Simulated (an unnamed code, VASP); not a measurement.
Two plane-wave programs on PbO

```
Pb O
1.0
     5.95332    0.00000    0.00000
     0.00000    5.54806    0.00000
     0.00000    0.00000    4.80542
Pb O
4 4
Direct
  0.76900 0.51400 0.25000
  0.23100 0.48600 0.75000
  0.76900 0.98600 0.75000
  0.23100 0.01400 0.25000
  0.13200 0.58200 0.25000
  0.86800 0.41800 0.75000
  0.13200 0.91800 0.75000
  0.86800 0.08200 0.25000
```

Alike in both runs: task single point; functional PBE; k mesh 5 × 5 × 6; occupations fermi-dirac, width 0.05 eV; no spin polarisation.

|  | VASP | unnamed code |
| --- | --- | --- |
| version | VASP 6.6.1 | unnamed code |
| potentials or method | VASP PAW PBE potentials, release 64 (Pb_d, O) | unnamed-code PAW |
| plane-wave cutoff (eV) | 520 | 420 |
| valence electrons in the cell | 80 | 80 |

|  | VASP | unnamed code | unnamed code less VASP |
| --- | --- | --- | --- |
| gap on the k mesh at the Fermi level (eV) | 1.91 | 1.92 | +0.003 |
| least direct gap on the mesh (eV) | 2.10 | 2.10 | +0.002 |
| pressure (GPa) | -0.9 | -0.9 | -0.03 |
| traceless stress, the component that is largest in VASP (GPa) | 3.32 | 3.16 | -0.157 |
| rms of the force components (eV/Å) | 0.493 | 0.490 | -0.0024 |

Atom by atom the forces differ by 0.020 eV/Å (rms over components).

Neither program's run includes spin-orbit coupling. Noted on the unnamed code's run: odd divisions of the mesh miss points on the zone boundary, where band edges often lie, so the gap on the mesh can be too wide.

Run times:

|  | VASP | unnamed code |
| --- | --- | --- |
| wall time | not given | 5.8 s |
| run on | 1 core | 4 threads |
| processor | Intel Xeon 8259CL | Arm Neoverse V1 |
| launch command | `mpirun -np 1 vasp_std > vasp.out` | `dft run input.yaml --threads 4 --pin off --max-ram 11264MiB --backend cpu --events-out ev --progress --plain --runs-dir out` |

Each time is that of a single run on a shared host, so it is rough. A time includes anything else that the run computed. The unnamed code was a development build. These times show the scale of the cost.
